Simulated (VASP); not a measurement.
Si5PdW2, 8 atoms in the cell. It takes space group Cmmm (No. 65, orthorhombic). The conventional cell has a = 6.683 Å, b = 10.775 Å, c = 3.199 Å, α = 90.00°, β = 90.00°, γ = 90.00°. Si (site symmetry m) has 6 Si at 2.38 to 3.20 Å and 2 Pd at 2.58 Å and 4 W at 2.59 to 2.71 Å within 3.2 Å. Si (site symmetry mmm) has 6 Si at 2.38 to 3.20 Å and 4 W at 2.97 Å within 3.2 Å. Pd (site symmetry mmm) has 8 Si at 2.58 Å and 2 W at 2.88 Å and 2 Pd at 3.20 Å within 3.4 Å. Within 3.4 Å of W (site symmetry m2m) lie 10 Si at 2.59 to 2.97 Å and 1 Pd at 2.88 Å and 4 W at 3.20 to 3.36 Å. 

| Property | Result |
| --- | --- |
| Program | VASP 6.6.1 |
| Task | single point |
| Functional | PBE |
| Potentials or basis | VASP PAW PBE potentials, release 64 (Si, Pd, W_sv) |
| Cutoff | 500 eV |
| k mesh | 4 × 4 × 6 |
| Occupations | gaussian, width 0.1 eV |
| Spin | collinear spin |
| Starting moments | [0.0, 0.0, 0.0, 0.0, 0.0, 1.0, 0.0, 0.0] μB |
| Dipole correction | no |
| Further INCAR settings | ALGO = Normal; EDIFF = 1e-06; NBANDS = 43 |

Potentials or basis: VASP PAW PBE potentials, release 64 (Si, Pd, W_sv).

The run is started by

```bash
$ cat potpaw_PBE.64/Si/POTCAR potpaw_PBE.64/Pd/POTCAR potpaw_PBE.64/W_sv/POTCAR > POTCAR
$ mpirun -np 1 vasp_std > vasp.out
```

Hardware: 1 thread of Oxide Virtual Turin-like Processor (shared host).

Task: Estimate the wall time of this run.

Result: Wall time 2.2 min on 1 thread of Oxide Virtual Turin-like Processor (shared host), peak memory 0.35 GiB. Counts: scf iterations 14, k points 28.
